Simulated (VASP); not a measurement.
Here is a VASP 6.6.1 calculation.

INCAR

```
PREC     = Accurate       # precision mode
ENCUT    = 600            # plane-wave cutoff, eV
EDIFF    = 1E-6           # SCF threshold, eV
ISMEAR   = 0              # smearing method
SIGMA    = 0.02           # smearing width, eV
LREAL    = F              # projectors in reciprocal space
LASPH    = T              # aspherical terms in the spheres
NELM     = 120            # most SCF steps
ALGO     = Normal         # electronic algorithm
ISIF     = 2              # what is computed and relaxed
LWAVE    = F              # write WAVECAR
LCHARG   = F              # write CHGCAR
GGA      = PS             # functional
NBANDS   = 11             # bands
GGA_COMPAT= F
```

File KPOINTS:

```
Automatic mesh
0
Gamma
  8 8 8
```

The input POSCAR:

```
MgO
1.0
    0.0150839415      2.1013882409      2.0863042994
    2.1013882409      0.0150839415      2.0863042994
    2.1164721824      2.1164721824      0.0000000000
Mg O
1 1
Direct
    0.0000000000      0.0000000000      0.0000000000
    0.5000000000      0.5000000000      0.5000000000
```

Potentials or basis: VASP PAW PBE potentials, release 64 (Mg, O).

Command:

```sh
$ cat potpaw_PBE.64/Mg/POTCAR potpaw_PBE.64/O/POTCAR > POTCAR
$ mpirun -np 1 vasp_std > vasp.out
```

Q: What does it give for the pressure?

A: 1.8 GPa.

Q: Estimate the band gap on the k mesh.

A: 4.71 eV.

Stress tensor (GPa, compression positive):
```
 1.27 -2.10  0.00
-2.10  1.27  0.00
 0.00  0.00  2.85
```

Caveat: the cell differs from its parent crystal (strained cell); the PAW data sets were made with another functional, which shifts forces and pressure a little.

The PBEsol single point behind this (2 atoms in its input) took 12 s on one MPI rank of Intel Xeon 8481C. The host was shared with other jobs.
